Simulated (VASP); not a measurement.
Here is a VASP 6.6.1 calculation.

INCAR

```
PREC     = Accurate       # precision mode
ENCUT    = 600            # plane-wave cutoff, eV
EDIFF    = 1E-6           # SCF threshold, eV
ISMEAR   = 0              # smearing method
SIGMA    = 0.01           # smearing width, eV
LREAL    = F              # projectors in reciprocal space
LASPH    = T              # aspherical terms in the spheres
NELM     = 120            # most SCF steps
ALGO     = Normal         # electronic algorithm
ISIF     = 2              # what is computed and relaxed
LWAVE    = F              # write WAVECAR
LCHARG   = F              # write CHGCAR
GGA      = PE             # functional
NBANDS   = 10             # bands
GGA_COMPAT= F
```

Contents of KPOINTS:

```
Automatic mesh
0
Gamma
  16 16 16
```

The input POSCAR:

```
Fe
1.0
   -1.3807996972      1.3807996972      1.3807996972
    1.3807996972     -1.3807996972      1.3807996972
    1.3807996972      1.3807996972     -1.3807996972
Fe
1
Direct
    0.0000000000      0.0000000000      0.0000000000
```

Potentials or basis: VASP PAW PBE potentials, release 64 (Fe).

Launch:

```bash
$ cat potpaw_PBE.64/Fe/POTCAR > POTCAR
$ mpirun -np 1 vasp_std > vasp.out
```

Question: What does it give for the band gap on the k mesh?

Answer: Zero (bands 4 and 5 overlap by 2.03 eV).

Question: What does it give for the pressure?

Answer: -1.7 GPa.

Caveat: the run has no spin polarisation. Spin polarisation is off, so any magnetic state and its effect on volume and gap are missing.

The PBE single point behind this needed 20 s (wall time) on one MPI rank of Intel Xeon Platinum 8375C (Ice Lake). The host was shared with other jobs.
